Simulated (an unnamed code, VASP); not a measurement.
Two plane-wave programs on TiO2

The input INCAR:

```
SYSTEM = TiO2
PREC     = Accurate       ! precision mode
ENCUT    = 600            ! plane-wave cutoff, eV
EDIFF    = 1E-6           ! SCF threshold, eV
ISMEAR   = 0              ! smearing method
SIGMA    = 0.05           ! smearing width, eV
LREAL    = .False.        ! projectors in reciprocal space
LASPH    = .True.         ! aspherical terms in the spheres
NELM     = 200            ! most SCF steps
ALGO     = Normal         ! electronic algorithm
ISIF     = 2              ! what is computed and relaxed
LWAVE    = .False.        ! write WAVECAR
LCHARG   = .False.        ! write CHGCAR
LMAXMIX  = 4              ! l up to which the mixer works
LDAU     = .True.         ! DFT+U
LDAUTYPE = 2            
LDAUL    = 2 -1           ! shell
LDAUU    = 4 0            ! U, eV
LDAUJ    = 0 0          
LDAUPRINT= 1            
GGA      = PE             ! functional
NBANDS   = 33             ! bands
GGA_COMPAT= .False.
```

File KPOINTS:

```
regular mesh
0
Gamma
  8 8 8
  0 0 0
```

POSCAR

```
TiO2
1.0
   -1.9088507715      1.9088507715      4.7584500000
    1.9088507715     -1.9088507715      4.7584500000
    1.9088507715      1.9088507715     -4.7584500000
Ti O
2 4
Direct
    0.0000000000      0.0000000000      0.0000000000
    0.7500000000      0.2500000000      0.5000000000
    0.2052682436      0.2052682436      0.0000000000
    0.9552682436      0.4552682436      0.5000000000
    0.5447317564      0.0447317564      0.5000000000
    0.7947317564      0.7947317564      0.0000000000
```

Input for the unnamed code:

```yaml
crystal:
  lattice:
    - [-1.9088507715, 1.9088507715, 4.75845]
    - [1.9088507715, -1.9088507715, 4.75845]
    - [1.9088507715, 1.9088507715, -4.75845]
  atoms:
    - { symbol: Ti, position: [0.0, 0.0, 0.0] }
    - { symbol: Ti, position: [0.75, 0.25, 0.5] }
    - { symbol: O, position: [0.2052682436, 0.2052682436, 0.0] }
    - { symbol: O, position: [0.9552682436, 0.4552682436, 0.5] }
    - { symbol: O, position: [0.5447317564, 0.0447317564, 0.5] }
    - { symbol: O, position: [0.7947317564, 0.7947317564, 0.0] }
basis:
  ecutwfc: 520.0
kpoints:
  mp_grid: { grid: [8, 8, 8] }
hamiltonian:
  xc: pbe
  hubbard: { sites: [{ species: Ti, l: d, u_eff: 4.0 }] }
scf:
  occupations: { method: gaussian, width: 0.05 }
output:
  forces: true
  stress: true
  eigenvalues: true
  write_density: true
  write_potential: true
  elf: true
  volumetric_format: npy
```

Alike in both runs: task single point; functional PBE; k mesh 8 × 8 × 8; occupations gaussian, width 0.05 eV; no spin polarisation; Hubbard terms Ti d U = 4.0 eV.

|  | VASP | unnamed code |
| --- | --- | --- |
| version | VASP 6.6.1 | unnamed code |
| potentials or method | VASP PAW PBE potentials, release 64 (Ti_sv, O) | scalar-relativistic, plane waves, PAW |
| plane-wave cutoff (eV) | 600 | 520 |
| valence electrons in the cell | 48 | 48 |

|  | VASP | unnamed code | unnamed code less VASP |
| --- | --- | --- | --- |
| gap on the k mesh at the Fermi level (eV) | 2.77 | 2.74 | -0.022 |
| least direct gap on the mesh (eV) | 3.02 | 2.99 | -0.028 |
| pressure (GPa) | 10.6 | 6.3 | -4.33 |
| traceless stress, the component that is largest in VASP (GPa) | 5.06 | 5.15 | +0.089 |
| rms of the force components (eV/Å) | 0.340 | 0.247 | -0.0929 |

The programs project onto different local orbitals, so the same U acts differently, and such runs can settle in different states. Atom by atom the forces differ by 0.093 eV/Å (rms over components).

Time and hardware:

- unnamed code: 27 s of wall time on 2 threads of an Intel Xeon at 2.5 GHz (Skylake/Cascade Lake), started by `dft run input.yaml --threads 2 --pin off --max-ram 4096MiB --backend cpu --events-out ev --progress --plain --runs-dir out`.

Each time is that of a single run on a host shared with other jobs, which can slow it. A run may also have computed things that aren't shown. The unnamed code was a development build. These times show the scale of the cost.
